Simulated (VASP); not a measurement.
A run of VASP 6.6.1:

The input INCAR:

```
SYSTEM = Be5ZnO6
PREC = Accurate
ENCUT = 520
EDIFF = 1E-6
ISMEAR = -1
SIGMA = 0.05
LREAL = .FALSE.
LASPH = .TRUE.
NELM = 120
ALGO = Normal
ISIF = 2
LWAVE = .FALSE.
LCHARG = .TRUE.
GGA = PS
LELF = .TRUE.
LVHAR = .TRUE.
NBANDS = 41
GGA_COMPAT = .FALSE.
```

The input KPOINTS:

```
Automatic mesh
0
G
  4 4 1
  0 0 0
```

Contents of POSCAR:

```
Be5ZnO6
1.0
    3.2299240000      0.0000000000      0.0000000000
   -1.6149620000      2.7971960000      0.0000000000
    0.0000000000      0.0000000000     11.8500920000
Zn Be O
1 5 6
Direct
    0.6782440000      0.3366520000      0.2169600000
    0.6746880000      0.3107850000      0.5794630000
    0.6510840000      0.2933760000      0.9016530000
    0.3068710000      0.6432840000      0.4273650000
    0.3024350000      0.6637580000      0.7331850000
    0.3421320000      0.6809670000      0.0577070000
    0.3217990000      0.6580260000      0.1650080000
    0.3144500000      0.6397780000      0.5479930000
    0.3132830000      0.6806800000      0.8588850000
    0.6658870000      0.3309100000      0.3911030000
    0.6674430000      0.3298450000      0.6923770000
    0.6384970000      0.2802100000      0.0032160000
```

Potentials or basis: VASP PAW PBE potentials, release 64 (Zn, Be, O).

Launch:

```sh
$ cat potpaw_PBE.64/Zn/POTCAR potpaw_PBE.64/Be/POTCAR potpaw_PBE.64/O/POTCAR > POTCAR
$ mpirun -np 1 vasp_std > vasp.out
```

Hardware: 1 thread of Intel(R) Xeon(R) 6975P-C (Granite Rapids), with other jobs on the host.

Task: Estimate the wall time of this run.

Result: Run time: 30 s on 1 thread of Intel(R) Xeon(R) 6975P-C (Granite Rapids) (shared host), peak memory 0.22 GiB. Counts: scf iterations 18, k points 10.
